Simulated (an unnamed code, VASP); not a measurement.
## La: VASP beside the unnamed code

```
La
1.0
     3.75599    0.00000    0.00000
    -1.87799    3.25278    0.00000
     0.00000    0.00000    6.13478
La
2
Direct
  0.33333 0.66667 0.75000
  0.66667 0.33333 0.25000
```

Alike in both runs: task single point; functional PBE; k mesh 14 × 14 × 8; occupations gaussian, width 0.05 eV; non-collinear spin, spin-orbit coupling.

|  | VASP | unnamed code |
| --- | --- | --- |
| version | VASP 6.6.1 | unnamed code |
| potentials or method | VASP PAW PBE potentials, release 64 (La) | plane waves, PAW |
| plane-wave cutoff (eV) | 500 | 600 |
| valence electrons in the cell | 22 | 22 |

```tsv
	VASP	unnamed code	unnamed code less VASP
pressure (GPa)	0.0	0.0	+0.02
traceless stress, the component that is largest in VASP (GPa)	-0.05	-0.05	-0.002
```

With one functional, cell and mesh, what is left measures potentials, basis and numerics.
